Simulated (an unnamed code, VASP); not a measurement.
SnO2: VASP beside the unnamed code

The input INCAR:

```
SYSTEM = SnO2
PREC = Accurate
ENCUT = 1000
EDIFF = 1E-6
ISMEAR = 0
SIGMA = 0.05
LREAL = .FALSE.
LASPH = .TRUE.
NELM = 120
ALGO = Normal
ISIF = 2
LWAVE = .FALSE.
LCHARG = .FALSE.
LDIPOL = .TRUE.
IDIPOL = 3
DIPOL = 0.5 0.5 0.256
GGA = PE
IVDW = 12
NBANDS = 20
GGA_COMPAT = .FALSE.
NELMDL = -8
```

File KPOINTS:

```
regular mesh
0
G
  9 9 1
  0 0 0
```

POSCAR

```
SnO2
1.0
    3.0899080686      0.0000000000      0.0000000000
   -1.5449540343      2.6759388827      0.0000000000
    0.0000000000      0.0000000000     22.4214607360
Sn O
1 2
Direct
    0.0000000000      0.0000000000      0.2555750159
    0.3333333333      0.6666666667      0.3104494596
    0.3333333333      0.6666666667      0.2007005722
```

Input for the unnamed code:

```yaml
crystal:
  lattice:
    - [3.0899080686, 0.0, 0.0]
    - [-1.5449540343, 2.6759388827, 0.0]
    - [0.0, 0.0, 22.421460736]
  atoms:
    - { symbol: Sn, position: [0.0, 0.0, 0.2555750159] }
    - { symbol: O, position: [0.3333333333, 0.6666666667, 0.3104494596] }
    - { symbol: O, position: [0.3333333333, 0.6666666667, 0.2007005722] }
basis:
  ecutwfc: 420
kpoints:
  mp_grid: { grid: [9, 9, 1] }
hamiltonian:
  xc: pbe
  pseudopotentials: { kind: paw, paw: { folder: soft_1 } }
  dispersion: d3bj
scf:
  occupations: { method: gaussian, width: 0.05 }
output:
  forces: true
  eigenvalues: true
efield:
  axis: 3
  dipole_correction: true
  ramp_width: 0.04
```

Alike in both runs: task single point; functional PBE; dispersion D3(BJ); k mesh 9 × 9 × 1; occupations gaussian, width 0.05 eV; no spin polarisation.

```csv
,VASP,unnamed code
version,VASP 6.6.1,unnamed code
potentials or method,"VASP PAW PBE potentials, release 64 (Sn_d, O_h), cutoff 1000 eV","scalar-relativistic, plane waves, PAW"
valence electrons in the cell,26,26
```

VASP gave:

```
gap on the k mesh at the Fermi level (eV) : 0.69
least direct gap on the mesh (eV)         : 1.38
rms of the force components (eV/Å)        : 0.028
```

Estimate the unnamed code's values.

gap on the k mesh at the Fermi level (eV): 0.69; least direct gap on the mesh (eV): 1.38; rms of the force components (eV/Å): 0.000.

Atom by atom the forces differ by 0.028 eV/Å (rms over components).

Time and hardware:

- unnamed code: 3.1 s of wall time on 1 thread of an Intel Xeon Platinum 8488C (Sapphire Rapids), started by `dft run input.yaml --threads 1 --pin off --max-ram 3072MiB --backend cpu --events-out ev --progress --plain --runs-dir out`.

Each time is that of a single run on a shared host, so it is rough. A time includes anything else that the run computed. The unnamed code was a development build.
